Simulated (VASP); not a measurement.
# AlAuC4N4 (P-43m) in VASP: single point with PBE

Aim: the single point of AlAuC4N4 with PBE.

All numbers are computed with VASP 6.6.1; they aren't measurements. Logs are shortened: lines on timing, memory, paths and dates and some standing lists are left out, and cuts for length are marked.

## Step 1: The cell of the first run

It takes space group P-43m (No. 215, cubic). The conventional cell has a = 5.834 Å, b = 5.834 Å, c = 5.834 Å, α = 90.00°, β = 90.00°, γ = 90.00°. Within 2.5 Å of Al (site symmetry -43m) lie 4 C at 1.88 Å. C (site symmetry 3m) has 1 N at 1.17 Å within 1.6 Å. Within 2.7 Å of Au (site symmetry -43m) lie 4 N at 2.01 Å. N (site symmetry 3m) has 1 C at 1.17 Å within 1.6 Å.

## Step 2: Single point, PBE

INCAR

```
SYSTEM = AlAuC4N4
PREC = Accurate
ENCUT = 700
EDIFF = 1E-6
ISMEAR = 0
SIGMA = 0.1
LREAL = .False.
LASPH = .True.
NELM = 120
ALGO = Normal
ISIF = 2
LWAVE = .False.
LCHARG = .False.
GGA = PE
NBANDS = 40
GGA_COMPAT = .False.
```

KPOINTS

```
regular mesh
0
Gamma
  4 4 4
  0 0 0
```

POSCAR

```
AlAuC4N4
1.0
    5.8341244700      0.0000000000      0.0000000000
    0.0000000000      5.8341244700      0.0000000000
    0.0000000000      0.0000000000      5.8341244700
Al C Au N
1 4 1 4
Direct
    0.0000000000      0.0000000000      0.0000000000
    0.1855517100      0.1855517100      0.1855517100
    0.1855517100      0.8144482900      0.8144482900
    0.8144482900      0.1855517100      0.8144482900
    0.8144482900      0.8144482900      0.1855517100
    0.5000000000      0.5000000000      0.5000000000
    0.3013359700      0.3013359700      0.3013359700
    0.3013359700      0.6986640300      0.6986640300
    0.6986640300      0.3013359700      0.6986640300
    0.6986640300      0.6986640300      0.3013359700
```

Potentials or basis: VASP PAW PBE potentials, release 64 (Al, C, Au_sv_GW, N).

The run is started by

```console
$ cat potpaw_PBE.64/Al/POTCAR potpaw_PBE.64/C/POTCAR potpaw_PBE.64/Au_sv_GW/POTCAR potpaw_PBE.64/N/POTCAR > POTCAR
$ mpirun -np 1 vasp_std > vasp.out
```

OUTCAR:

```text
SYSTEM = AlAuC4N4
   PREC = Accurate
   ENCUT = 700
   EDIFF = 1E-6
   ISMEAR = 0
   LREAL = .False.
   LASPH = .True.
   NELM = 120
   ISIF = 2
   GGA = PE

 ion  position               nearest neighbor table
   1  0.000  0.000  0.000-   2 1.88   3 1.88   4 1.88   5 1.88
   2  0.186  0.186  0.186-   7 1.17   1 1.88
   3  0.186  0.814  0.814-   8 1.17   1 1.88
   4  0.814  0.186  0.814-   9 1.17   1 1.88
   5  0.814  0.814  0.186-  10 1.17   1 1.88
   6  0.500  0.500  0.500-   7 2.01   8 2.01   9 2.01  10 2.01
   7  0.301  0.301  0.301-   2 1.17   6 2.01
   8  0.301  0.699  0.699-   3 1.17   6 2.01
   9  0.699  0.301  0.699-   4 1.17   6 2.01
  10  0.699  0.699  0.301-   5 1.17   6 2.01

  LATTYP: Found a simple cubic cell.
 ALAT       =     5.8341244700

  Lattice vectors:

 A1 = (   5.8341244700,   0.0000000000,   0.0000000000)
 A2 = (   0.0000000000,   5.8341244700,   0.0000000000)
 A3 = (   0.0000000000,   0.0000000000,   5.8341244700)

Analysis of symmetry for initial positions (statically):
=====================================================================
 Subroutine PRICEL returns:
 Original cell was already a primitive cell.

 Routine SETGRP: Setting up the symmetry group for a
 simple cubic supercell.

 Subroutine GETGRP returns: Found 24 space group operations
 (whereof 24 operations were pure point group operations)
 out of a pool of 48 trial point group operations.

The static configuration has the point symmetry T_d .

Analysis of symmetry for dynamics (positions and initial velocities):
=====================================================================
 Subroutine PRICEL returns:
 Original cell was already a primitive cell.

 Routine SETGRP: Setting up the symmetry group for a
 simple cubic supercell.

 Subroutine GETGRP returns: Found 24 space group operations
 (whereof 24 operations were pure point group operations)
 out of a pool of 48 trial point group operations.

The dynamic configuration has the point symmetry T_d .

 Subroutine INISYM returns: Found 24 space group operations
 (whereof 24 operations are pure point group operations),
 and found     1 'primitive' translations

----------------------------------------------------------------------------------------

                                     Primitive cell

  volume of cell :     198.5761

  direct lattice vectors                    reciprocal lattice vectors
     5.834124470  0.000000000  0.000000000     0.171405325  0.000000000  0.000000000
     0.000000000  5.834124470  0.000000000     0.000000000  0.171405325  0.000000000
     0.000000000  0.000000000  5.834124470     0.000000000  0.000000000  0.171405325

  length of vectors
     5.834124470  5.834124470  5.834124470     0.171405325  0.171405325  0.171405325

  position of ions in fractional coordinates (direct lattice)
     0.000000000  0.000000000  0.000000000
     0.185551710  0.185551710  0.185551710
     0.185551710  0.814448290  0.814448290
     0.814448290  0.185551710  0.814448290
     0.814448290  0.814448290  0.185551710
     0.500000000  0.500000000  0.500000000
     0.301335970  0.301335970  0.301335970
     0.301335970  0.698664030  0.698664030
     0.698664030  0.301335970  0.698664030
     0.698664030  0.698664030  0.301335970

  ion indices of the primitive-cell ions
   primitive index   ion index
                 1           1
                 2           2
                 3           3
                 4           4
                 5           5
                 6           6
                 7           7
                 8           8
                 9           9
                10          10

----------------------------------------------------------------------------------------

 KPOINTS: regular mesh

Automatic generation of k-mesh.
 Grid dimensions read from file:
 generate k-points for:    4    4    4

 Generating k-lattice:

  Cartesian coordinates                     Fractional coordinates (reciprocal lattice)
     0.042851331  0.000000000  0.000000000     0.250000000  0.000000000  0.000000000
     0.000000000  0.042851331  0.000000000     0.000000000  0.250000000  0.000000000
     0.000000000  0.000000000  0.042851331     0.000000000  0.000000000  0.250000000

  Length of vectors
     0.042851331  0.042851331  0.042851331

  Shift w.r.t. Gamma in fractional coordinates (k-lattice)
     0.000000000  0.000000000  0.000000000

 Subroutine IBZKPT returns following result:
 ===========================================

 Found     10 irreducible k-points:

 Following reciprocal coordinates:
            Coordinates               Weight
  0.000000  0.000000  0.000000      1.000000
  0.250000  0.000000  0.000000      6.000000
  0.500000  0.000000  0.000000      3.000000
  0.250000  0.250000  0.000000     12.000000
  0.500000  0.250000  0.000000     12.000000
  0.500000  0.500000  0.000000      3.000000
  0.250000  0.250000  0.250000      8.000000
  0.500000  0.250000  0.250000     12.000000
  0.500000  0.500000  0.250000      6.000000
  0.500000  0.500000  0.500000      1.000000
   k-points           NKPTS =     10   k-points in BZ     NKDIM =     10   number of bands    NBANDS=     40
   number of dos      NEDOS =    301   number of ions     NIONS =     10
   total plane-waves  NPLWV = 125000
   dimension x,y,z NGX =    50 NGY =   50 NGZ =   50
   dimension x,y,z NGXF=   100 NGYF=  100 NGZF=  100
   ions per type =               1   4   1   4
   NGX,Y,Z   is equivalent  to a cutoff of  14.25, 14.25, 14.25 a.u.
   NGXF,Y,Z  is equivalent  to a cutoff of  28.50, 28.50, 28.50 a.u.
 SYSTEM =  AlAuC4N4
   PREC   = accura    normal or accurate (medium, high low for compatibility)
   ISTART =      0    job   : 0-new  1-cont  2-samecut
   ICHARG =      2    charge: 1-file 2-atom 10-const
   ISPIN  =      1    spin polarized calculation?
   LNONCOLLINEAR =      F non collinear calculations
   LSORBIT =      F    spin-orbit coupling
   LASPH  =      T    aspherical Exc in radial PAW
   ENCUT  =  700.0 eV  51.45 Ry    7.17 a.u.  12.59 12.59 12.59*2*pi/ulx,y,z
   NELM   =    120;   NELMIN=  2; NELMDL= -5     # of ELM steps
   EDIFF  = 0.1E-05   stopping-criterion for ELM
   LREAL  =      F    real-space projection
   EDIFFG = 0.1E-04   stopping-criterion for IOM
   NSW    =      0    number of steps for IOM
   IBRION =     -1    ionic relax: 0-MD 1-quasi-New 2-CG
   NFREE  =      0    steps in history (QN), initial steepest desc. (CG)
   ISIF   =      2    stress and relaxation
   ISYM   =      2    0-nonsym 1-usesym 2-fastsym
   POTIM  = 0.5000    time-step for ionic-motion
   TEBEG  =    0.0;   TEEND  =   0.0 temperature during run
   PSTRESS=    0.0 pullay stress
   NELECT =      58.0000    total number of electrons
   NUPDOWN=      -1.0000    fix difference up-down
   EMIN   =  10.00;   EMAX   =-10.00  energy-range for DOS
   EFERMI =   0.00;   METHOD = LEGACY
   ISMEAR =     0;   SIGMA  =   0.10  broadening in eV -4-tet -1-fermi 0-gaus
   EFERMI_NEDOS =   21; number of points for ismear=-14 and -15
   IALGO  =     38    algorithm
   IMIX   =      4    mixing-type and parameters
     AMIX     =   0.40;   BMIX     =  1.00
     AMIX_MAG =   1.60;   BMIX_MAG =  1.00
  volume/ion in A,a.u.               =      19.86       134.01
  Fermi-wavevector in a.u.,A,eV,Ry     =   1.086197  2.052614 16.052470  1.179823
  Thomas-Fermi vector in A             =   2.222328
   LORBIT       =      0    0 simple, 1 ext, 2 COOP (PROOUT), +10 PAW based schemes
   GGA     = PE    functional components
   LHFCALC =     F    Hartree Fock is set to
   AEXX    =    0.0000 exact exchange contribution
   IVDW    =     0    specifies the selected vdW correction
   LEPSILON=     F    determine dielectric tensor
   LRPA    =     F    only Hartree local field effects (RPA)
 non-spin polarized calculation
 Gauss-broadening in eV      SIGMA  =   0.10
  energy-cutoff  :      700.00
  volume of cell :      198.58
 maximum number of plane-waves:      8410
   NGX = 25   NGY = 25   NGZ = 25

 number of electron      58.0000013 magnetization

 Free energy of the ion-electron system (eV)
  ---------------------------------------------------
  ext. energy  EPLUGINS =         0.00000000
  ---------------------------------------------------
  free energy    TOTEN  =       -71.67276551 eV

  energy without entropy =      -71.67276551  energy(sigma->0) =      -71.67276551

 E-fermi :  -0.0966     XC(G=0):  -7.3837

 val. band max:       -0.7301501929   @ k =   0.5000   0.5000   0.0000
 cond. band min:       2.5863081506   @ k =   0.5000   0.0000   0.0000
 fundamental gap:      3.3164583435
 Fermi energy:        -0.0965655076

 k-point     1 :       0.0000    0.0000    0.0000
  band No.  band energies     occupation
      1    -104.9948      2.00000
      2     -56.3576      2.00000
      3     -56.3576      2.00000
      4     -56.3576      2.00000
      5     -18.2059      2.00000
      6     -18.0553      2.00000
[... 32 lines left out ...]
     39       7.1945      0.00000
     40       8.7058      0.00000

 k-point     2 :       0.2500    0.0000    0.0000
  band No.  band energies     occupation
      1    -104.9948      2.00000
      2     -56.3576      2.00000
      3     -56.3576      2.00000
      4     -56.3576      2.00000
      5     -18.1856      2.00000
      6     -18.0758      2.00000
[... 333 lines left out ...]
     39       7.0204      0.00000
     40       7.0205      0.00000

 k-point    10 :       0.5000    0.5000    0.5000
  band No.  band energies     occupation
      1    -104.9948      2.00000
      2     -56.3576      2.00000
      3     -56.3576      2.00000
      4     -56.3576      2.00000
      5     -18.1468      2.00000
      6     -18.0732      2.00000
[... 32 lines left out ...]
     39       7.0216      0.00000
     40       7.0216      0.00000

------------------------ aborting loop because EDIFF is reached ----------------------------------------

  FORCE on cell =-STRESS in cart. coord.  units (eV):
  Direction    XX          YY          ZZ          XY          YZ          ZX
  --------------------------------------------------------------------------------------
  -------------------------------------------------------------------------------------
  Total        9.1118367      9.1118367      9.1118367     -0.0000000      0.0000000      0.0000000
  in kB       73.5172817     73.5172817     73.5172817     -0.0000000      0.0000000      0.0000000
  external PRESSURE =      73.5172817 kB  Pullay stress =       0.0000000 kB

 VOLUME and BASIS-vectors are now :
 -----------------------------------------------------------------------------
  energy-cutoff  :      700.00
  volume of cell :      198.58
      direct lattice vectors                 reciprocal lattice vectors
     5.834124470  0.000000000  0.000000000     0.171405325  0.000000000  0.000000000
     0.000000000  5.834124470  0.000000000     0.000000000  0.171405325  0.000000000
     0.000000000  0.000000000  5.834124470     0.000000000  0.000000000  0.171405325

 POSITION                                       TOTAL-FORCE (eV/Angst)
 -----------------------------------------------------------------------------------
      0.00000      0.00000      0.00000        -0.000000      0.000000     -0.000000
      1.08253      1.08253      1.08253         1.049062      1.049062      1.049062
      1.08253      4.75159      4.75159         1.049062     -1.049062     -1.049062
      4.75159      1.08253      4.75159        -1.049062      1.049062     -1.049062
      4.75159      4.75159      1.08253        -1.049062     -1.049062      1.049062
      2.91706      2.91706      2.91706        -0.000000      0.000000     -0.000000
      1.75803      1.75803      1.75803        -1.229603     -1.229603     -1.229603
      1.75803      4.07609      4.07609        -1.229603      1.229603      1.229603
      4.07609      1.75803      4.07609         1.229603     -1.229603      1.229603
      4.07609      4.07609      1.75803         1.229603      1.229603     -1.229603
 -----------------------------------------------------------------------------------
    total drift:                               -0.000000     -0.000000     -0.000000

  FREE ENERGIE OF THE ION-ELECTRON SYSTEM (eV)
  ---------------------------------------------------
  free  energy   TOTEN  =       -71.6727655109 eV

  energy  without entropy=      -71.6727655109  energy(sigma->0) =      -71.67276551
```

It took 4.6 min on 1 thread of Intel Xeon Platinum 8259CL at 2.50GHz (Skylake/Cascade Lake), shared host; peak memory 0.43 GiB.

Results:

```
Free energy            : -71.6728 eV
Pressure               : 7.4 GPa
Largest force          : 2.130 eV/Å
Band gap on the k mesh : 3.32 eV (least direct gap 3.37 eV)
```

Forces in eV/Å, atoms in the order of the input:
```
Al   0.000  0.000  0.000
C    1.049  1.049  1.049
C    1.049 -1.049 -1.049
C   -1.049  1.049 -1.049
C   -1.049 -1.049  1.049
Au   0.000  0.000  0.000
N   -1.230 -1.230 -1.230
N   -1.230  1.230  1.230
N    1.230 -1.230  1.230
N    1.230  1.230 -1.230
```

Caveat: the cell stands under pressure; spin-orbit coupling is left out, which moves the levels of the heavy elements; forces of over 1 eV/Å act on the atoms, so gaps and moduli don't describe the material at rest. A k mesh can miss the band edges.
